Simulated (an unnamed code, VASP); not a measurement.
## Two plane-wave programs on CoO

```
Co O
1.0
     3.19765    0.00000    0.00000
    -1.59882    2.76924    0.00000
     0.00000    0.00000    5.22871
Co O
2 2
Direct
  0.33333 0.66667 0.50336
  0.00000 0.00000 0.00347
  0.33333 0.66667 0.87156
  0.00000 0.00000 0.37161
```

Alike in both runs: task single point; functional PBEsol; k mesh 10 × 10 × 5; occupations fermi-dirac, width 0.05 eV; collinear spin.

```csv
,VASP,unnamed code
version,VASP 6.6.1,unnamed code
potentials or method,"VASP PAW PBE potentials, release 64 (Co, O)",unnamed-code PAW
plane-wave cutoff (eV),520,420
valence electrons in the cell,30,46
```

|  | VASP | unnamed code | unnamed code less VASP |
| --- | --- | --- | --- |
| gap on the k mesh at the Fermi level (eV) | none | none | - |
| pressure (GPa) | -7.5 | -9.9 | -2.38 |
| traceless stress, the component that is largest in VASP (GPa) | 2.34 | 1.31 | -1.034 |
| rms of the force components (eV/Å) | 0.151 | 0.057 | -0.0939 |
| net moment per atom (μB) | 1.45 | 0.00 | -1.446 |
| size of the moment on the site where the two differ most (μB) | 2.47 | 2.09 | -0.385 |

The net moments are unlike, so the other rows may belong to different states. VASP's potentials were made for PBE, not for PBEsol. Site moments also hang on the region over which each program counts them. Atom by atom the forces differ by 0.208 eV/Å (rms over components). A gap of «none» marks a metal or a gap that the smearing closes. VASP's potentials hold 30 valence electrons a cell and the unnamed code's 46, so a difference there can come from the potentials and not from the codes.

Time and hardware:

|  | VASP | unnamed code |
| --- | --- | --- |
| wall time | not given | 64 s |
| run on | 1 core | 2 threads |
| processor | Intel Xeon 6975P-C (Granite Rapids) | Intel Xeon at 2.5 GHz (Skylake/Cascade Lake) |
| launch command | `mpirun -np 1 vasp_std > vasp.out` | `dft run input.yaml --threads 2 --pin off --max-ram 5632MiB --backend cpu --events-out ev --progress --plain --runs-dir out` |

Each run was timed once on a shared host, so it is rough. A time includes anything else that the run computed. The unnamed code was a development build. These times show the scale of the cost.
